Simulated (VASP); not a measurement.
# BAs in VASP: settings compared, part 2 of 2

VASP 6.6.1.

### Step 3. Single point, r2SCAN

POSCAR reads:

```
BAs
1.0
    0.0000000000      4.7866330000      4.7866330000
    4.7866330000      0.0000000000      4.7866330000
    4.7866330000      4.7866330000      0.0000000000
B As
8 8
Direct
    0.0034852265      0.0033857829     -0.0013829136
    0.0001160523     -0.0004726705      0.4981983160
   -0.0131255101      0.5063074608      0.0061655030
    0.0071845909      0.5006329084      0.5036788908
    0.4974391185      0.0089692483     -0.0049442896
    0.4997942186      0.0126745669      0.4897525045
    0.4926476502      0.5125493222     -0.0091668820
    0.4938623872      0.5080700777      0.4972052380
    0.1215320874      0.1258683296      0.1304991421
    0.1174163551      0.1324243994      0.6232318208
    0.1227165316      0.6243334302      0.1245685642
    0.1223962648      0.6241052949      0.6345084321
    0.6227422282      0.1319924674      0.1188868041
    0.6241185610      0.1351573225      0.6225443856
    0.6141168542      0.6334705418      0.1222124195
    0.6287530295      0.6360729974      0.6167299645
```

INCAR.step1 reads:

```
SYSTEM = BAs
ALGO = Normal
EDIFF = 1E-4
ENCUT = 520
GGA = PE
ISMEAR = -1
LASPH = .True.
LCHARG = .False.
LREAL = Auto
LWAVE = .True.
NBANDS = 46
NELM = 60
PREC = Accurate
SIGMA = 0.02
```

INCAR.step2 reads:

```
SYSTEM = BAs
ALGO = Normal
EDIFF = 1E-6
ENCUT = 520
ISIF = 2
ISMEAR = -1
ISTART = 1
LASPH = .True.
LCHARG = .False.
LMIXTAU = .True.
LREAL = Auto
LWAVE = .False.
METAGGA = R2SCAN
NBANDS = 46
NELM = 60
PREC = Accurate
SIGMA = 0.02
```

KPOINTS reads:

```
k-points
0
Gamma
  2 2 2
  0 0 0
```

Potentials or basis: VASP PAW PBE potentials, release 64 (B, As).

Run with:

```console
$ cat potpaw_PBE.64/B/POTCAR potpaw_PBE.64/As/POTCAR > POTCAR
$ cp INCAR.step1 INCAR
$ mpirun -np 1 vasp_std > vasp.out
$ cp INCAR.step2 INCAR
$ mpirun -np 1 vasp_std > vasp.out
```

OUTCAR:

```text
SYSTEM = BAs
   EDIFF = 1E-6
   ENCUT = 520
   ISIF = 2
   ISMEAR = -1
   ISTART = 1
   LASPH = .True.
   LREAL = Auto
   METAGGA = R2SCAN
   NELM = 60
   PREC = Accurate

 ion  position               nearest neighbor table
   1  0.003  0.003  0.999-   9 2.06  10 2.08  11 2.10  13 2.10
   2  0.000  1.000  0.498-   9 2.03  10 2.07  12 2.08  14 2.08
   3  0.987  0.506  0.006-  12 2.06  11 2.06  15 2.06   9 2.10
   4  0.007  0.501  0.504-  10 2.04  12 2.04  16 2.09  11 2.10
   5  0.497  0.009  0.995-  13 2.06  14 2.06  15 2.08   9 2.08
   6  0.500  0.013  0.490-  13 2.05  16 2.08  14 2.10  10 2.11
[... 8 lines left out ...]
  15  0.614  0.633  0.122-   3 2.06   7 2.07   8 2.07   5 2.08
  16  0.629  0.636  0.617-   7 2.07   6 2.08   4 2.09   8 2.11

  LATTYP: Found a face centered cubic cell.
 ALAT       =     9.5732660000

  Lattice vectors:

 A1 = (   0.0000000000,   4.7866330000,   4.7866330000)
 A2 = (   4.7866330000,   0.0000000000,   4.7866330000)
 A3 = (   4.7866330000,   4.7866330000,   0.0000000000)

Analysis of symmetry for initial positions (statically):
=====================================================================
 Subroutine PRICEL returns:
 Original cell was already a primitive cell.

 Routine SETGRP: Setting up the symmetry group for a
 face centered cubic supercell.

 Subroutine GETGRP returns: Found  1 space group operations
 (whereof  1 operations were pure point group operations)
 out of a pool of 48 trial point group operations.

The static configuration has the point symmetry C_1 .

Analysis of symmetry for dynamics (positions and initial velocities):
=====================================================================
 Subroutine PRICEL returns:
 Original cell was already a primitive cell.

 Routine SETGRP: Setting up the symmetry group for a
 face centered cubic supercell.

 Subroutine GETGRP returns: Found  1 space group operations
 (whereof  1 operations were pure point group operations)
 out of a pool of 48 trial point group operations.

The dynamic configuration has the point symmetry C_1 .

 Subroutine INISYM returns: Found  1 space group operations
 (whereof  1 operations are pure point group operations),
 and found     1 'primitive' translations

----------------------------------------------------------------------------------------

                                     Primitive cell

  volume of cell :     219.3413

  direct lattice vectors                    reciprocal lattice vectors
     0.000000000  4.786633000  4.786633000    -0.104457559  0.104457559  0.104457559
     4.786633000  0.000000000  4.786633000     0.104457559 -0.104457559  0.104457559
     4.786633000  4.786633000  0.000000000     0.104457559  0.104457559 -0.104457559

  length of vectors
     6.769321307  6.769321307  6.769321307     0.180925800  0.180925800  0.180925800

  position of ions in fractional coordinates (direct lattice)
     0.003485226  0.003385783  0.998617086
     0.000116052  0.999527329  0.498198316
     0.986874490  0.506307461  0.006165503
     0.007184591  0.500632908  0.503678891
     0.497439118  0.008969248  0.995055710
     0.499794219  0.012674567  0.489752504
[... 8 lines left out ...]
     0.614116854  0.633470542  0.122212420
[... 50 lines left out ...]
  0.500000  0.000000  0.000000      1.000000
  0.000000  0.500000  0.000000      1.000000
  0.000000  0.000000  0.500000      1.000000
  0.500000  0.500000  0.500000      1.000000
  0.500000  0.500000  0.000000      1.000000
  0.000000  0.500000  0.500000      1.000000
  0.500000  0.000000  0.500000      1.000000
   k-points           NKPTS =      8   k-points in BZ     NKDIM =      8   number of bands    NBANDS=     46
   number of dos      NEDOS =    301   number of ions     NIONS =     16
   total plane-waves  NPLWV = 125000
   dimension x,y,z NGX =    50 NGY =   50 NGZ =   50
   dimension x,y,z NGXF=   100 NGYF=  100 NGZF=  100
   ions per type =               8   8
   NGX,Y,Z   is equivalent  to a cutoff of  12.28, 12.28, 12.28 a.u.
   NGXF,Y,Z  is equivalent  to a cutoff of  24.56, 24.56, 24.56 a.u.
 SYSTEM =  BAs
   PREC   = accura    normal or accurate (medium, high low for compatibility)
   ISTART =      1    job   : 0-new  1-cont  2-samecut
   ICHARG =      0    charge: 1-file 2-atom 10-const
   ISPIN  =      1    spin polarized calculation?
   LNONCOLLINEAR =      F non collinear calculations
   LSORBIT =      F    spin-orbit coupling
   LASPH  =      T    aspherical Exc in radial PAW
   ENCUT  =  520.0 eV  38.22 Ry    6.18 a.u.  12.59 12.59 12.59*2*pi/ulx,y,z
   NELM   =     60;   NELMIN=  2; NELMDL=  0     # of ELM steps
   EDIFF  = 0.1E-05   stopping-criterion for ELM
   LREAL  =      T    real-space projection
   EDIFFG = 0.1E-04   stopping-criterion for IOM
   NSW    =      0    number of steps for IOM
   IBRION =     -1    ionic relax: 0-MD 1-quasi-New 2-CG
   NFREE  =      0    steps in history (QN), initial steepest desc. (CG)
   ISIF   =      2    stress and relaxation
   ISYM   =      2    0-nonsym 1-usesym 2-fastsym
   POTIM  = 0.5000    time-step for ionic-motion
   TEBEG  =    0.0;   TEEND  =   0.0 temperature during run
   PSTRESS=    0.0 pullay stress
   NELECT =      64.0000    total number of electrons
   NUPDOWN=      -1.0000    fix difference up-down
   EMIN   =  10.00;   EMAX   =-10.00  energy-range for DOS
   EFERMI =   0.00;   METHOD = LEGACY
   ISMEAR =    -1;   SIGMA  =   0.02  broadening in eV -4-tet -1-fermi 0-gaus
   EFERMI_NEDOS =   21; number of points for ismear=-14 and -15
   IALGO  =     38    algorithm
   IMIX   =      4    mixing-type and parameters
     AMIX     =   0.40;   BMIX     =  1.00
     AMIX_MAG =   1.60;   BMIX_MAG =  1.00
  volume/ion in A,a.u.               =      13.71        92.51
  Fermi-wavevector in a.u.,A,eV,Ry     =   1.085829  2.051919 16.041598  1.179024
  Thomas-Fermi vector in A             =   2.221951
   LORBIT       =      0    0 simple, 1 ext, 2 COOP (PROOUT), +10 PAW based schemes
   METAGGA = R2SCAN    functional components
   LHFCALC =     F    Hartree Fock is set to
   AEXX    =    0.0000 exact exchange contribution
   IVDW    =     0    specifies the selected vdW correction
   LEPSILON=     F    determine dielectric tensor
   LRPA    =     F    only Hartree local field effects (RPA)
 non-spin polarized calculation
  energy-cutoff  :      520.00
  volume of cell :      219.34
 maximum number of plane-waves:      5961
   NGX = 25   NGY = 25   NGZ = 25

 number of electron      64.0000001 magnetization

 Free energy of the ion-electron system (eV)
  ---------------------------------------------------
  ext. energy  EPLUGINS =         0.00000000
  ---------------------------------------------------
  free energy    TOTEN  =      -176.44565976 eV

  energy without entropy =     -176.44565976  energy(sigma->0) =     -176.44565976

 E-fermi :   6.5522     XC(G=0): -11.0887

 val. band max:        6.0775060742   @ k =   0.0000   0.0000   0.0000
 cond. band min:       7.5135774860   @ k =   0.0000   0.0000   0.0000
 fundamental gap:      1.4360714119
 Fermi energy:         6.5522008524

 k-point     1 :       0.0000    0.0000    0.0000
  band No.  band energies     occupation
      1     -10.1205      2.00000
      2      -7.1625      2.00000
      3      -7.1281      2.00000
      4      -7.1120      2.00000
      5      -7.0723      2.00000
      6      -5.7154      2.00000
[... 365 lines left out ...]
     43      12.2339      0.00000
     44      12.3454      0.00000
 [bands above 44 left out]

------------------------ aborting loop because EDIFF is reached ----------------------------------------

  FORCE on cell =-STRESS in cart. coord.  units (eV):
  Direction    XX          YY          ZZ          XY          YZ          ZX
  --------------------------------------------------------------------------------------
  -------------------------------------------------------------------------------------
  Total        1.0251836      0.8763368      0.9512154      0.5045223     -0.1531721     -0.1756886
  in kB        7.4884483      6.4011980      6.9481479      3.6852806     -1.1188447     -1.2833163
  external PRESSURE =       6.9459314 kB  Pullay stress =       0.0000000 kB

 VOLUME and BASIS-vectors are now :
 -----------------------------------------------------------------------------
  energy-cutoff  :      520.00
  volume of cell :      219.34
      direct lattice vectors                 reciprocal lattice vectors
     0.000000000  4.786633000  4.786633000    -0.104457559  0.104457559  0.104457559
     4.786633000  0.000000000  4.786633000     0.104457559 -0.104457559  0.104457559
     4.786633000  4.786633000  0.000000000     0.104457559  0.104457559 -0.104457559

 POSITION                                       TOTAL-FORCE (eV/Angst)
 -----------------------------------------------------------------------------------
      4.79622      4.79670      0.03289        -0.028590     -0.355003     -0.540099
      7.16906      2.38525      4.78493         0.582949      0.164135     -0.178672
      2.45302      4.75332      7.14731        -0.323894      0.396356     -0.149384
      4.80727      2.44532      2.43074        -0.021475     -0.924411     -0.233335
      4.80590      7.14403      2.42399         0.069457      0.085995     -0.244637
      2.40493      4.73660      2.45300         0.354961      0.199096     -0.380093
[... 8 lines left out ...]
      3.61718      3.52454      5.97174         0.144082      0.084712      0.059799
      5.99671      5.96167      6.05426        -0.056261     -0.316113     -0.278209
 -----------------------------------------------------------------------------------
    total drift:                                0.007647      0.008498     -0.007665

  FREE ENERGIE OF THE ION-ELECTRON SYSTEM (eV)
  ---------------------------------------------------
  free  energy   TOTEN  =      -176.4456597570 eV

  energy  without entropy=     -176.4456597570  energy(sigma->0) =     -176.44565976
```

Wall time 11 min (1 thread of Intel Xeon Platinum 8259CL at 2.50GHz (Skylake/Cascade Lake), shared host); peak memory 0.36 GiB.

What came out:

```
Free energy            : -176.4457 eV
Pressure               : 0.7 GPa
Largest force          : 1.064 eV/Å
Band gap on the k mesh : 1.44 eV
```

Forces on the atoms (eV/Å):
```
B   -0.029 -0.355 -0.540
B    0.583  0.164 -0.179
B   -0.324  0.396 -0.149
B   -0.021 -0.924 -0.233
B    0.069  0.086 -0.245
B    0.355  0.199 -0.380
B   -0.414  0.435 -0.093
B    0.158  0.490  0.448
As  -0.234 -0.528  0.461
As  -0.465  0.914  0.282
As   0.689 -0.082  0.303
As  -0.056 -0.311  0.337
As   0.097  0.143  0.526
As  -0.496 -0.397 -0.321
As   0.144  0.085  0.060
As  -0.056 -0.316 -0.278
```

Stress tensor (GPa, compression positive):
```
 0.75  0.37 -0.13
 0.37  0.64 -0.11
-0.13 -0.11  0.69
```

Caveat: the k points lie up to 0.57 Å⁻¹ apart; the PAW data sets were made with another functional, which shifts forces and pressure a little.

### Step 4. Single point, r2SCAN

This run uses another cell than the first one, of 13.76 Å³/atom, 1.002 times its volume.

POSCAR reads:

```
BAs
1.0
    0.0000000000      4.7920950000      4.7920950000
    4.7920950000      0.0000000000      4.7920950000
    4.7920950000      4.7920950000      0.0000000000
B As
8 8
Direct
   -0.0028094184     -0.0021681540      0.0008904248
   -0.0042984331      0.0045094056      0.4969270225
   -0.0028529276      0.5062907768     -0.0015783285
    0.0069364234      0.4966383179      0.5003665411
    0.4943613388      0.0032239553     -0.0018514867
    0.5015129082     -0.0051421143      0.5019258800
    0.4999397967      0.5019034472     -0.0085490793
    0.5013061093      0.5010874158      0.4942989444
    0.1171065056      0.1240231047      0.1261584964
    0.1234549816      0.1230434705      0.6312604404
    0.1250155725      0.6285815494      0.1265359931
    0.1250614815      0.6262393588      0.6268094643
    0.6208023839      0.1260177438      0.1310547892
    0.6238750484      0.1256021636      0.6214322754
    0.6259399073      0.6251623768      0.1192675646
    0.6293120232      0.6282648821      0.6196458960
```

INCAR.step1 reads:

```
SYSTEM = BAs
PREC = Accurate
ENCUT = 520
ISMEAR = -1
SIGMA = 0.02
LREAL = Auto
LASPH = .TRUE.
NELM = 100
NBANDS = 46
GGA = PE
ALGO = Normal
EDIFF = 1E-4
LWAVE = .TRUE.
LCHARG = .FALSE.
```

INCAR.step2 reads:

```
SYSTEM = BAs
PREC = Accurate
ENCUT = 520
EDIFF = 1E-6
ISMEAR = -1
SIGMA = 0.02
LREAL = Auto
LASPH = .TRUE.
NELM = 100
ALGO = Normal
ISIF = 2
LWAVE = .FALSE.
LCHARG = .TRUE.
METAGGA = R2SCAN
LMIXTAU = .TRUE.
LELF = .TRUE.
LVHAR = .TRUE.
NBANDS = 46
ISTART = 1
```

KPOINTS reads:

```
Automatic mesh
0
G
  2 2 2
  0 0 0
```

Run with:

```console
$ cat potpaw_PBE.64/B/POTCAR potpaw_PBE.64/As/POTCAR > POTCAR
$ cp INCAR.step1 INCAR
$ mpirun -np 1 vasp_std > vasp.out
$ cp INCAR.step2 INCAR
$ mpirun -np 1 vasp_std > vasp.out
```

Run time: 11 min. Hardware: 1 thread of Intel Xeon Platinum 8259CL at 2.50GHz (Skylake/Cascade Lake), shared host; peak memory 0.37 GiB.

It converged, with:

| Property | Result |
| --- | --- |
| Free energy | -176.4856 eV |
| Pressure | 0.2 GPa |
| Largest force | 1.030 eV/Å |
| Band gap on the k mesh | 1.40 eV |

Forces on the atoms (eV/Å):
```
B    0.479 -0.043 -0.071
B    0.027  0.537 -0.116
B   -0.206  0.423 -0.262
B    0.350 -0.167 -0.070
B    0.030  0.297 -0.004
B    0.509 -0.315  0.151
B    0.373  0.457  0.006
B    0.170  0.106  0.084
As   0.169  0.117  0.903
As  -0.604 -0.485  0.118
As  -0.629 -0.034 -0.380
As  -0.141 -0.171  0.300
As  -0.721 -0.732 -0.081
As   0.475  0.178 -0.017
As   0.404 -0.290  0.033
As  -0.686  0.120 -0.594
```

Stress tensor (GPa, compression positive):
```
 0.22  0.06 -0.30
 0.06  0.20 -0.47
-0.30 -0.47  0.23
```

Levels at points of the mesh, in eV from the valence-band top:
| k point | band 29 | band 30 | band 31 | band 32 | band 33 | band 34 | band 35 | band 36 |
| --- | --- | --- | --- | --- | --- | --- | --- | --- |
| (0.00, 0.00, 0.00) | -1.90 | -0.22 | -0.09 | 0.00 | 1.40 | 1.49 | 1.52 | 1.55 |
| (0.50, 0.00, 0.00) | -1.45 | -1.35 | -1.26 | -1.21 | 2.38 | 2.43 | 2.47 | 2.54 |
| (0.00, 0.50, 0.00) | -1.43 | -1.37 | -1.26 | -1.22 | 2.38 | 2.46 | 2.49 | 2.51 |
| (0.00, 0.00, 0.50) | -1.38 | -1.30 | -1.26 | -1.22 | 2.47 | 2.50 | 2.53 | 2.54 |
| (0.50, 0.50, 0.50) | -1.54 | -1.38 | -1.29 | -1.15 | 2.33 | 2.42 | 2.44 | 2.50 |
| (0.50, 0.50, 0.00) | -2.22 | -2.17 | -2.15 | -2.12 | 1.72 | 1.73 | 3.64 | 3.64 |
| (0.00, 0.50, 0.50) | -2.25 | -2.18 | -2.15 | -2.09 | 1.71 | 1.74 | 3.61 | 3.63 |
| (0.50, 0.00, 0.50) | -2.25 | -2.20 | -2.19 | -2.06 | 1.70 | 1.75 | 3.62 | 3.64 |

Caveat: the k points lie up to 0.57 Å⁻¹ apart; the PAW data sets were made with another functional, which shifts forces and pressure a little. A k mesh can miss the band edges.

### Step 5. Molecular dynamics, PBE

This run uses another cell than the first one, of 13.68 Å³/atom, 0.997 times its volume.

INCAR reads:

```
PREC = Accurate ; ENCUT = 520
EDIFF = 1E-5 ; ISMEAR = -1
SIGMA = 0.02 ; LREAL = Auto
LASPH = T ; NELM = 80
ALGO = Normal ; ISIF = 2
LWAVE = F ; LCHARG = F
GGA = PE ; IBRION = 0
NSW = 40 ; POTIM = 2.0
TEBEG = 200.0 ; TEEND = 200.0
ISYM = 0 ; NELMIN = 4
RANDOM_SEED = 729 0 0 ; MDALGO = 3
LANGEVIN_GAMMA = 10 10
```

KPOINTS reads:

```
regular mesh
0
Gamma
  2 2 2
```

POSCAR reads:

```
BAs
1.0
    0.0000000000      4.7837397954      4.7837397954
    4.7837397954      0.0000000000      4.7837397954
    4.7837397954      4.7837397954      0.0000000000
B As
8 8
Direct
    0.0000000000      0.0000000000      0.0000000000
    0.0000000000      0.0000000000      0.5000000000
    0.0000000000      0.5000000000      0.0000000000
    0.0000000000      0.5000000000      0.5000000000
    0.5000000000      0.0000000000      0.0000000000
    0.5000000000      0.0000000000      0.5000000000
    0.5000000000      0.5000000000      0.0000000000
    0.5000000000      0.5000000000      0.5000000000
    0.1250000000      0.1250000000      0.1250000000
    0.1250000000      0.1250000000      0.6250000000
    0.1250000000      0.6250000000      0.1250000000
    0.1250000000      0.6250000000      0.6250000000
    0.6250000000      0.1250000000      0.1250000000
    0.6250000000      0.1250000000      0.6250000000
    0.6250000000      0.6250000000      0.1250000000
    0.6250000000      0.6250000000      0.6250000000
```

Run with:

```console
$ cat potpaw_PBE.64/B/POTCAR potpaw_PBE.64/As/POTCAR > POTCAR
$ mpirun -np 1 vasp_std > vasp.out
```

Wall time 59 min (1 thread of Intel Xeon Platinum 8259CL at 2.50GHz (Skylake/Cascade Lake), shared host); peak memory 0.45 GiB.

Caveat: the k points lie up to 0.57 Å⁻¹ apart.

### Step 6. Summary

```csv
task,level,cell,gap on the mesh (eV),pressure (GPa),largest force (eV/Å)
single point,r2SCAN,"a = 6.772 Å, angles 60.0°, 16 atoms",1.40,0.5,1.21
single point,r2SCAN,"a = 6.769 Å, angles 60.0°, 16 atoms",1.44,0.7,1.06
single point,r2SCAN,"a = 6.777 Å, angles 60.0°, 16 atoms",1.40,0.2,1.03
molecular dynamics,PBE,"a = 6.765 Å, angles 60.0°, 16 atoms",-,-,-
```

Alike in all rows: potentials or basis VASP PAW PBE potentials, release 64 (B, As); no spin polarisation; k mesh 2 × 2 × 2; cutoff (eV) 520; smearing fermi-dirac 0.02 eV.

Caveats: all runs use coarse meshes; the PAW data sets were made with another functional, which shifts forces and pressure a little (some runs).

Absolute energies hang on the potentials; compare differences alone.
